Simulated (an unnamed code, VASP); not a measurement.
# TiB: VASP beside the unnamed code

```
Ti B
1.0
     0.00000    2.10100    2.03797
     2.10100    0.00000    2.03797
     2.10100    2.10100    0.00000
Ti B
1 1
Direct
  0.75000 0.75000 0.75000
  0.00000 0.00000 0.00000
```

Change from the starting cell: strain -0.0300 x Voigt [0, 0, 1, 0, 0, 0], atoms carried along.

Alike in both runs: task single point; functional LDA; k mesh 20 × 20 × 20; occupations gaussian, width 0.15 eV; no spin polarisation.

|  | VASP | unnamed code |
| --- | --- | --- |
| version | VASP 6.6.1 | unnamed code |
| potentials or method | VASP PAW LDA potentials, release 64 (Ti_sv, B) | scalar-relativistic, plane waves, PAW |
| plane-wave cutoff (eV) | 520 | 420 |
| valence electrons in the cell | 15 | 15 |

```tsv
	VASP	unnamed code	unnamed code less VASP
gap on the k mesh at the Fermi level (eV)	none	none	-
pressure (GPa)	118.7	118.3	-0.34
traceless stress, the component that is largest in VASP (GPa)	-4.96	-4.98	-0.025
```

LDA's correlation is that of Perdew and Zunger in VASP and of Perdew and Wang (1992) in the unnamed code. A gap of «none» marks a metal or a gap that the smearing closes. Both programs put the cell under a high pressure, so it lies far from rest at this level.

Noted on VASP's run: the cell as given lies far from equilibrium.
